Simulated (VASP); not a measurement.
A run of VASP 6.6.1:

The input INCAR:

```
PREC = Accurate ; ENCUT = 600
EDIFF = 1E-7 ; ISMEAR = -1
SIGMA = 0.08 ; LREAL = False
LASPH = True ; NELM = 80
ALGO = Normal ; ISIF = 3
LWAVE = False ; LCHARG = False
GGA = PE ; IBRION = 2
NSW = 60 ; EDIFFG = -0.005
PSTRESS = 110.0
```

KPOINTS

```
Automatic mesh
0
Gamma
  11 11 15
```

Contents of POSCAR:

```
Be
1.0
    3.4371129307      0.0000000000      0.0000000000
   -1.7185564653      2.9766271136      0.0000000000
    0.0000000000      0.0000000000      2.1310100170
Be
3
Direct
    0.0000000000      0.0000000000      0.0000000000
    0.3333333333      0.6666666667      0.5000000000
    0.6666666667      0.3333333333      0.5000000000
```

Potentials or basis: VASP PAW PBE potentials, release 64 (Be).

Command:

```console
$ cat potpaw_PBE.64/Be/POTCAR > POTCAR
$ mpirun -np 1 vasp_std > vasp.out
```

Hardware: 1 thread of Oxide Virtual Turin-like Processor, with other jobs on the host.

Problem. Estimate the wall time of this run.

Solution. Run time: 66 s on 1 thread of Oxide Virtual Turin-like Processor, with other jobs on the host, peak memory 0.11 GiB. Counts: scf iterations 35, k points 128, ion steps 6.
